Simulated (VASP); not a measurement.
Crystal: RbCo3Ag.

```
Rb Co Ag
1.0
     4.27998    0.00000    0.00000
     0.00000    4.27998    0.00000
     0.00000    0.00000    4.27998
Rb Co Ag
1 3 1
Direct
  0.00000 0.00000 0.00000
  0.50000 0.00000 0.50000
  0.50000 0.50000 0.00000
  0.00000 0.50000 0.50000
  0.50000 0.50000 0.50000
```

The cell was generated, and may not be a known phase.

| Property | Result |
| --- | --- |
| Program | VASP 6.6.1 |
| Task | relaxation of cell and atoms |
| Functional | PBE |
| Potentials or basis | VASP PAW PBE potentials, release 64 (Rb_sv, Co, Ag) |
| Cutoff | 600 eV |
| k mesh | 4 × 4 × 4 |
| Occupations | gaussian, width 0.1 eV |
| Spin | collinear spin, ferromagnetic start |
| Starting moments | [0.0, 3.0, 3.0, 3.0, 0.0] μB |

At the start: pressure 44.9 GPa; volume 15.68 Å³/atom.

Problem. How do energy, volume and symmetry change on relaxing?

Solution. Over 5 steps the energy falls by 819.2 meV/atom and the volume is 24.56 Å³/atom (+56.7 %); space group Pm-3m (No. 221, to 0.1 Å) before and after; moment 6.81 μB per cell.

The path:
```csv
step,energy change (eV),largest force (eV/Å),pressure (GPa),volume (Å³)
1,0.0000,0.0000,44.95,78.40
2,-3.5853,0.0000,-2.73,139.66
3,-4.0662,0.0000,1.83,117.34
4,-4.0909,0.0000,-0.70,125.10
5,-4.0962,0.0000,-0.04,122.82
```

Final structure:
```xyz
5
Lattice="4.9708 0.0000 0.0000 0.0000 4.9708 0.0000 0.0000 0.0000 4.9708" Properties=species:S:1:pos:R:3 pbc="T T T"
Rb    0.0000    0.0000    0.0000
Co    2.4854    0.0000    2.4854
Co    2.4854    2.4854    0.0000
Co    0.0000    2.4854    2.4854
Ag    2.4854    2.4854    2.4854
```

Caveat: the k points lie up to 0.32 Å⁻¹ apart in the final cell; the volume moved by over 15 % at a fixed basis, so the end points are rough.

Time and hardware: the PBE cell relaxation behind this (5 atoms in its input) took 7.7 min (wall time) on one MPI rank of Intel Xeon 8481C. Launch command: `mpirun -np 1 vasp_std > vasp.out`. The host was shared with other jobs, which can slow a run.
